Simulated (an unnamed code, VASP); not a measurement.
Ga3Se in VASP and in the unnamed code

Contents of INCAR:

```
SYSTEM = Ga3Se
PREC = Accurate
ENCUT = 520
EDIFF = 1E-6
ISMEAR = 0
SIGMA = 0.15
LREAL = .False.
LASPH = .True.
NELM = 100
ALGO = Normal
ISIF = 2
LWAVE = .False.
LCHARG = .True.
GGA = PE
IVDW = 12
LELF = .True.
LVHAR = .True.
NBANDS = 30
```

KPOINTS

```
regular mesh
0
Gamma
  12 12 12
  0 0 0
```

File POSCAR:

```
Ga3Se
1.0
    4.1939020062      0.0000000000      0.0000000000
    0.0000000000      4.1939020062      0.0000000000
    0.0000000000      0.0000000000      4.3884644704
Ga Se
3 1
Direct
    0.0000000000      0.5000000000      0.5000000000
    0.5000000000      0.0000000000      0.5000000000
    0.5000000000      0.5000000000      0.0000000000
    0.0000000000      0.0000000000      0.0000000000
```

Input for the unnamed code:

```yaml
crystal:
  lattice:
    - [4.1939020062, 0.0, 0.0]
    - [0.0, 4.1939020062, 0.0]
    - [0.0, 0.0, 4.3884644704]
  atoms:
    - { symbol: Ga, position: [0.0, 0.5, 0.5] }
    - { symbol: Ga, position: [0.5, 0.0, 0.5] }
    - { symbol: Ga, position: [0.5, 0.5, 0.0] }
    - { symbol: Se, position: [0.0, 0.0, 0.0] }
basis:
  ecutwfc: 420
kpoints:
  mp_grid: { grid: [12, 12, 12] }
hamiltonian:
  xc: pbe
  dispersion: d3bj
scf:
  occupations: { method: gaussian, width: 0.15 }
output:
  forces: true
  stress: true
  eigenvalues: true
```

Change from the starting cell: strain -0.030 along x and y, +0.015 along z, atoms carried along.

Alike in both runs: task single point; functional PBE; dispersion D3(BJ); k mesh 12 × 12 × 12; occupations gaussian, width 0.15 eV; no spin polarisation.

|  | VASP | unnamed code |
| --- | --- | --- |
| version | VASP 6.6.1 | unnamed code |
| potentials or method | VASP PAW PBE potentials, release 64 (Ga_d, Se) | scalar-relativistic, plane waves, PAW |
| plane-wave cutoff (eV) | 520 | 420 |
| valence electrons in the cell | 45 | 55 |

|  | VASP | unnamed code | unnamed code less VASP |
| --- | --- | --- | --- |
| gap on the k mesh at the Fermi level (eV) | none | none | - |
| pressure (GPa) | 2.4 | 2.4 | -0.06 |
| traceless stress, the component that is largest in VASP (GPa) | -0.21 | -0.21 | +0.007 |

A gap of «none» marks a metal or a gap that the smearing closes. VASP's potentials hold 45 valence electrons a cell and the unnamed code's 55, so a difference there can come from the potentials and not from the codes.

How long it took:

- unnamed code: 6.6 s of wall time on 2 threads of an Intel Xeon 6975P-C (Granite Rapids), started by `dft run input.yaml --threads 2 --pin off --max-ram 5120MiB --backend cpu --events-out ev --progress --plain --runs-dir out`.

Each time is that of a single run on a shared host, so it is rough. A time includes anything else that the run computed. The unnamed code was a development build.
